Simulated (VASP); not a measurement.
Write the native input for VASP 6.6.1 that does the following.

* Task: G0W0 quasiparticle levels
* Functional: LDA
* Potentials or basis: VASP PAW LDA potentials, release 64 (Ba_sv_GW, F_GW)
* Cutoff: 500 eV
* k mesh: 4 × 4 × 4
* Occupations: gaussian, width 0.01 eV
* Spin: no spin polarisation
* Dipole correction: no
* GW scheme: G0W0
* GW iterations: 1
* Cutoff of the response function: 140
* Frequency points: 96
* Empty bands: 223
* Further INCAR settings: ALGO = EVGW0; EDIFF = 1e-08; NBANDS = 235

Crystal: BaF2.

```
CELL_PARAMETERS angstrom
0.00000 3.09716 3.09716
3.09716 0.00000 3.09716
3.09716 3.09716 0.00000
ATOMIC_POSITIONS crystal
Ba 0.00000 0.00000 0.00000
F 0.25000 0.25000 0.25000
F 0.75000 0.75000 0.75000
```

The input as run:

POSCAR

```
BaF2
1.0
    0.0000000000      3.0971637728      3.0971637728
    3.0971637728      0.0000000000      3.0971637728
    3.0971637728      3.0971637728      0.0000000000
Ba F
1 2
Direct
    0.0000000000      0.0000000000      0.0000000000
    0.2500000000      0.2500000000      0.2500000000
    0.7500000000      0.7500000000      0.7500000000
```

INCAR.step1

```
ALGO = Normal
EDIFF = 1E-8
ENCUT = 500
GGA = CA
ISMEAR = 0
LASPH = T
LCHARG = F
LREAL = F
LWAVE = T
NELM = 80
PREC = Accurate
SIGMA = 0.01
```

INCAR.step2

```
ALGO = Exact
EDIFF = 1E-8
ENCUT = 500
GGA = CA
ISMEAR = 0
ISTART = 1
LASPH = T
LCHARG = F
LOPTICS = T
LREAL = F
LWAVE = T
NBANDS = 235
NELM = 1
PREC = Accurate
SIGMA = 0.01
```

INCAR.step3

```
ALGO = EVGW0
EDIFF = 1E-8
ENCUT = 500
ENCUTGW = 140.0
GGA = CA
ISMEAR = 0
ISTART = 1
LASPH = T
LCHARG = F
LREAL = F
LWAVE = F
NBANDS = 235
NBANDSGW = 20
NELMGW = 1
NOMEGA = 96
OMEGAMAX = 30
PREC = Accurate
PRECFOCK = Fast
SIGMA = 0.01
```

KPOINTS

```
k-points
0
Gamma
  4 4 4
```

Potentials or basis: VASP PAW LDA potentials, release 64 (Ba_sv_GW, F_GW).

Launch:

```bash
$ cat potpaw_LDA.64/Ba_sv_GW/POTCAR potpaw_LDA.64/F_GW/POTCAR > POTCAR
$ cp INCAR.step1 INCAR
$ mpirun -np 1 vasp_std > vasp.out
$ cp INCAR.step2 INCAR
$ mpirun -np 1 vasp_std > vasp.out
$ cp INCAR.step3 INCAR
$ mpirun -np 1 vasp_std > vasp.out
```

It gave:

```
Quasiparticle gap                                   : 9.58 eV
Least direct quasiparticle gap                      : 9.70 eV
Band gap of the starting levels on the mesh         : 6.47 eV
Least direct gap of the starting levels on the mesh : 6.57 eV
```

Caveat: the k points lie up to 0.44 Å⁻¹ apart; bands, screening cutoff and mesh are small and nothing is extrapolated, so the quasiparticle values aren't converged; spin-orbit coupling is left out, which moves the levels of the heavy elements.

It took 18 min on 1 thread of Intel Xeon 8259CL, on a shared host, peak memory 0.73 GiB.
